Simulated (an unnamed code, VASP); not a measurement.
## PbSe: VASP beside the unnamed code

```
Pb Se
1.0
     4.39122    0.02501    0.00657
     0.04333    7.53642   -0.03957
     0.01176   -0.04091    7.53571
Pb Se
4 4
Direct
  0.43262 0.15467 0.74371
  0.04069 0.67705 0.75663
  0.94286 0.34074 0.24861
  0.50749 0.82313 0.24874
  0.00179 0.03280 0.00584
  0.50309 0.48620 0.02095
  0.03656 0.97533 0.50105
  0.53489 0.51007 0.47446
```

Change from the starting cell: cell x2, atoms moved at random (sigma 0.15 Å) and cell strained at random (1.5 %), then relaxed without symmetry.

Alike in both runs: task relaxation of cell and atoms; functional PBE; k mesh 4 × 2 × 2; occupations gaussian, width 0.1 eV; no spin polarisation.

|  | VASP | unnamed code |
| --- | --- | --- |
| version | VASP 6.6.1 | unnamed code |
| potentials or method | VASP PAW PBE potentials, release 64 (Pb_d, Se) | scalar-relativistic, plane waves, PAW |
| plane-wave cutoff (eV) | 600 | 420 |
| valence electrons in the cell | 80 | 120 |

```tsv
	VASP	unnamed code	unnamed code less VASP
gap on the k mesh at the Fermi level, each at its own relaxed structure (eV)	0.53	0.86	+0.333
relaxed volume (Å³/atom)	31.97	32.08	+0.115
relaxed length of the cell vector where the two differ most in proportion (Å)	7.634	7.344	-0.2904
```

VASP's potentials hold 80 valence electrons a cell and the unnamed code's 120, so a difference there can come from the potentials and not from the codes.

Neither program's run includes spin-orbit coupling.

Time and hardware:

- unnamed code: 181 s of wall time on 1 thread of an Arm Neoverse V1, started by `dft run input.yaml --threads 1 --pin off --max-ram 2048MiB --backend cpu --events-out ev --progress --plain --runs-dir out`.

Each time is that of a single run on a host shared with other jobs, which can slow it. The unnamed code's time covers its whole relaxation, of 9 steps. The unnamed code was a development build.
